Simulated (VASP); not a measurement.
TiMnF3:

```
Ti Mn F
1.0
     3.72178    0.00000    0.00000
     0.00000    3.72178    0.00000
     0.00000    0.00000    3.72178
Ti Mn F
1 1 3
Direct
  0.50000 0.50000 0.50000
  0.00000 0.00000 0.00000
  0.50000 0.50000 0.00000
  0.00000 0.50000 0.50000
  0.50000 0.00000 0.50000
```

| Property | Result |
| --- | --- |
| Program | VASP 6.6.1 |
| Task | relaxation of cell and atoms |
| Functional | r2SCAN |
| Potentials or basis | VASP PAW PBE potentials, release 64 (Ti_sv, Mn_pv, F) |
| Cutoff | 600 eV |
| k mesh | 5 × 5 × 5 |
| Occupations | gaussian, width 0.01 eV |
| Spin | collinear spin, ferrimagnetic start |
| Starting moments | [1.0, -4.5, 0.0, 0.0, 0.0] μB |

At the start: pressure 53.8 GPa; volume 10.31 Å³/atom.

**Question.** Where does the relaxation end?

**Answer.** Over 4 steps the energy falls by 532.8 meV/atom and the volume is 14.27 Å³/atom (+38.4 %); space group Pm-3m (No. 221, to 0.1 Å) before and after; moment 4.00 μB per cell.

Step by step:
```csv
step,energy change (eV),largest force (eV/Å),pressure (GPa),volume (Å³)
1,0.0000,0.0000,53.79,51.55
2,-1.4538,0.0000,-12.02,81.93
3,-2.6061,0.0000,5.33,67.72
4,-2.6641,0.0000,-0.01,71.35
```

Final structure:
```xyz
5
Lattice="4.1477 0.0000 0.0000 0.0000 4.1477 0.0000 0.0000 0.0000 4.1477" Properties=species:S:1:pos:R:3 pbc="T T T"
Ti    2.0738    2.0738    2.0738
Mn    0.0000    0.0000    0.0000
F     2.0738    2.0738    0.0000
F     0.0000    2.0738    2.0738
F     2.0738    0.0000    2.0738
```

Caveat: the volume moved by over 15 % at a fixed basis, so the end points are rough; the PAW data sets were made with another functional, which shifts forces and pressure a little; a cell with one magnetic atom can't hold antiferromagnetic order, which such compounds often take.

Timing: the r2SCAN cell relaxation behind this (5 atoms in its input) took 16 min of wall time on one MPI rank of Intel Xeon Platinum 8488C (Sapphire Rapids). Launch command: `mpirun -np 1 vasp_std > vasp.out`. The host was shared, so the time is rough.
